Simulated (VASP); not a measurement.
The system is SH2, in a box.

```
CELL_PARAMETERS angstrom
12.32557 0.00000 0.00000
0.00000 12.82557 0.00000
0.00000 0.00000 13.32557
ATOMIC_POSITIONS crystal
S 0.52947 0.51106 0.45948
H 0.51624 0.43129 0.52448
H 0.46635 0.57430 0.51581
```

Base run:

| Quantity | Value |
| --- | --- |
| Program | VASP 6.6.1 |
| Functional | PBE |
| Dispersion | D4 |
| Potentials or basis | VASP PAW PBE potentials, release 64 (S, H_h) |
| Cutoff | 1000 eV |
| k mesh | 1 × 1 × 1 |
| Occupations | gaussian, width 0.005 eV |
| Spin | no spin polarisation |

Its results: gap between the frontier levels 5.37 eV; largest force 0.089 eV/Å.

**Question.** The run is repeated on the same cell with these changes: functional from PBE to RPBE; dispersion from D4 to none. What comes out?

**Answer.** Gap between the frontier levels 5.29 eV; largest force 0.079 eV/Å.

Several settings changed at once.

Caveats: the PAW data sets were made with another functional, which shifts forces and pressure a little (at least some runs).

Wall-clock times with 3 atoms in the input: RPBE single point, 6.6 min on one MPI rank of AMD EPYC 7R13 (Zen 3); PBE+D4 single point, 7.1 min on one MPI rank of Intel Xeon Platinum 8259CL (Skylake/Cascade Lake). This isn't a like-for-like benchmark. The hosts were shared with other jobs, which can slow a run.
